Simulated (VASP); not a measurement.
Here is a VASP 6.6.1 calculation.

Contents of INCAR:

```
ALGO = Normal
EDIFF = 1E-6
ENCUT = 500
GGA = PS
GGA_COMPAT = F
ISIF = 2
ISMEAR = 0
LASPH = T
LCHARG = F
LREAL = F
LWAVE = F
NBANDS = 16
NELM = 120
PREC = Accurate
SIGMA = 0.1
```

KPOINTS

```
k-points
0
Gamma
  10 10 10
```

POSCAR

```
GaSb
1.0
    0.0160472712      3.0704065832      3.0435138421
    3.0704065832      0.0160472712      3.0435138421
    3.0864538544      3.0864538544      0.0000000000
Ga Sb
1 1
Direct
    0.0007743171      0.0007743171     -0.0007743171
    0.2492256829      0.2492256829      0.2507743171
```

Potentials or basis: VASP PAW PBE potentials, release 64 (Ga_d, Sb).

Command:

```console
$ cat potpaw_PBE.64/Ga_d/POTCAR potpaw_PBE.64/Sb/POTCAR > POTCAR
$ mpirun -np 1 vasp_std > vasp.out
```

Problem. Estimate the band gap on the k mesh.

Solution. 0.02 eV.

Problem. Predict the pressure.

Solution. -0.2 GPa.

Stress tensor (GPa, compression positive):
```
-0.32 -0.40  0.00
-0.40 -0.32  0.00
 0.00  0.00  0.06
```

Caveat: the cell differs from its parent crystal (strained cell); the smearing spreads over this small gap; semilocal functionals underestimate gaps, and a narrow one can read as zero; the PAW data sets were made with another functional, which shifts forces and pressure a little; spin-orbit coupling is left out, which moves the levels of the heavy elements. A k mesh can miss the band edges.

The PBEsol single point behind this (2 atoms in its input) took 2.8 min on one MPI rank of Intel Xeon 8259CL. The host was shared with other jobs, which can slow a run.
